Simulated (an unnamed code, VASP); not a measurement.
# AlGaN2: VASP beside the unnamed code

```xyz
4
Lattice="3.1409 0.0000 0.0000 0.0000 3.1409 0.0000 0.0000 0.0000 4.3575" Properties=species:S:1:pos:R:3 pbc="T T T"
Al    1.5704    1.5704    2.1787
Ga    0.0000    0.0000    0.0000
N     1.5704    0.0000    3.2170
N     0.0000    1.5704    1.1405
```

Change from the starting cell: strain +0.000 along x and y, -0.015 along z, atoms carried along.

Alike in both runs: task single point; functional r2SCAN; k mesh 8 × 8 × 6; occupations gaussian, width 0.05 eV; no spin polarisation.

```csv
,VASP,unnamed code
version,VASP 6.6.1,unnamed code
potentials or method,"VASP PAW PBE potentials, release 64 (Al, Ga_d, N_h)","scalar-relativistic, plane waves, PAW"
plane-wave cutoff (eV),1460,500
valence electrons in the cell,26,26
```

VASP gave:

- gap on the k mesh at the Fermi level (eV): 3.49
- least direct gap on the mesh (eV): 3.49
- pressure (GPa): 3.0
- traceless stress, the component that is largest in VASP (GPa): 1.33
- rms of the force components (eV/Å): 0.011

Estimate the unnamed code's values.

gap on the k mesh at the Fermi level (eV): 3.49; least direct gap on the mesh (eV): 3.49; pressure (GPa): 2.7; traceless stress, the component that is largest in VASP (GPa): 1.30; rms of the force components (eV/Å): 0.026.

VASP's potentials were made for PBE, not for r2SCAN. Atom by atom the forces differ by 0.037 eV/Å (rms over components).

Cost of the runs:

- unnamed code: 12 s of wall time on 1 thread of an Intel Xeon Platinum 8259CL (Skylake/Cascade Lake), started by `dft run input.yaml --threads 1 --pin off --max-ram 2560MiB --backend cpu --events-out ev --progress --plain --runs-dir out`.

Each time is that of a single run on a host shared with other jobs, which can slow it. A time includes anything else that the run computed. The unnamed code was a development build. These times show the scale of the cost.
